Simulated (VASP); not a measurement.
Runs of VASP 6.6.1 on NaCl. It takes space group Pm-3m (No. 221, cubic). The conventional cell has a = 3.460 Å, b = 3.460 Å, c = 3.460 Å, α = 90.00°, β = 90.00°, γ = 90.00°. Within 3.9 Å of Na (site symmetry m-3m) lie 8 Cl at 3.00 Å and 6 Na at 3.46 Å. Within 3.9 Å of Cl (site symmetry m-3m) lie 8 Na at 3.00 Å and 6 Cl at 3.46 Å. 

```tsv
level	potentials or basis	k mesh	cutoff (eV)	gap on the mesh (eV)	pressure (GPa)
PBE	VASP PAW PBE potentials, release 64 (Na_pv, Cl)	2 × 2 × 2	500	(a)	5.2
r2SCAN	VASP PAW PBE potentials, release 64 (Na_pv, Cl)	4 × 4 × 4	550	4.95	-0.2
LDA	VASP PAW LDA potentials, release 64 (Na_pv, Cl)	2 × 2 × 2	500	3.48	(b)
PBE	VASP PAW PBE potentials, release 64 (Na_pv, Cl)	4 × 4 × 4	500	4.10	1.2
PBE	VASP PAW PBE potentials, release 64 (Na_pv, Cl)	6 × 6 × 6	500	4.10	1.1
PBE	VASP PAW PBE potentials, release 64 (Na_pv, Cl)	8 × 8 × 8	500	4.10	1.1
```

Alike in all rows: task single point; no spin polarisation; cell as given; smearing gaussian 0.01 eV.

Task: Fill in the values left out.

Result: (a) 3.92; (b) 2.1.

Caveats: some runs use coarse meshes; the PAW data sets were made with another functional, which shifts forces and pressure a little (at least some runs).

A k mesh can miss the band edges.

Wall time of the runs with 2 atoms in the input: LDA single point, 1.3 s; PBE single point (4 runs), 1.9 to 6.6 s each; r2SCAN single point, 11 s. They ran on one MPI rank of Intel Xeon 6975P-C (Granite Rapids). Launch command: `mpirun -np 1 vasp_std > vasp.out`. This isn't a like-for-like benchmark. The hosts were shared, so the times are rough.
